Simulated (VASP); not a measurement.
A run of VASP 6.6.1 is set up as follows.

Contents of POSCAR:

```
TiB
1.0
    5.9773131613      0.0000000000      0.0000000000
    0.0000000000      2.9897176006      0.0000000000
    0.0000000000      0.0000000000      4.4577293568
Ti B
4 4
Direct
    0.1770267648      0.2500000000      0.1209838069
    0.8229732352      0.7500000000      0.8790161931
    0.3229732352      0.7500000000      0.6209838069
    0.6770267648      0.2500000000      0.3790161931
    0.0306998600      0.2500000000      0.6013899246
    0.9693001400      0.7500000000      0.3986100754
    0.4693001400      0.7500000000      0.1013899246
    0.5306998600      0.2500000000      0.8986100754
```

The input INCAR.step1:

```
SYSTEM = TiB
  PREC = Accurate
  ENCUT = 520
  ISMEAR = 0
  SIGMA = 0.1
  LREAL = .False.
  LASPH = .True.
  NELM = 60
  NBANDS = 40
  GGA = PE
  ALGO = Normal
  EDIFF = 1E-4
  LWAVE = .True.
  LCHARG = .False.
```

File INCAR.step2:

```
SYSTEM = TiB
  PREC = Accurate
  ENCUT = 520
  EDIFF = 1E-7
  ISMEAR = 0
  SIGMA = 0.1
  LREAL = .False.
  LASPH = .True.
  NELM = 60
  ALGO = Normal
  ISIF = 2
  LWAVE = .False.
  LCHARG = .False.
  METAGGA = R2SCAN
  LMIXTAU = .True.
  NBANDS = 40
  ISTART = 1
```

Contents of KPOINTS:

```
Automatic mesh
0
Gamma
  6 12 8
  0 0 0
```

Potentials or basis: VASP PAW PBE potentials, release 64 (Ti_sv, B).

The run is started by

```sh
$ cat potpaw_PBE.64/Ti_sv/POTCAR potpaw_PBE.64/B/POTCAR > POTCAR
$ cp INCAR.step1 INCAR
$ mpirun -np 1 vasp_std > vasp.out
$ cp INCAR.step2 INCAR
$ mpirun -np 1 vasp_std > vasp.out
```

**Question.** Predict the pressure.

**Answer.** 15.8 GPa.

**Question.** Predict the band gap on the k mesh.

**Answer.** Zero (bands 30 and 31 overlap by 1.95 eV).

**Question.** Predict the largest force.

**Answer.** 0.012 eV/Å.

Forces on the atoms (eV/Å):
```
Ti  -0.007  0.000 -0.009
Ti   0.007  0.000  0.009
Ti   0.007  0.000 -0.009
Ti  -0.007  0.000  0.009
B    0.003  0.000  0.004
B   -0.003  0.000 -0.004
B   -0.003  0.000  0.004
B    0.003  0.000 -0.004
```

Caveat: the cell stands under pressure; the PAW data sets were made with another functional, which shifts forces and pressure a little.

The r2SCAN single point behind this (8 atoms in its input) needed 19 min of wall time on one MPI rank of Intel Xeon 6975P-C (Granite Rapids). The host was shared with other jobs, which can slow a run.
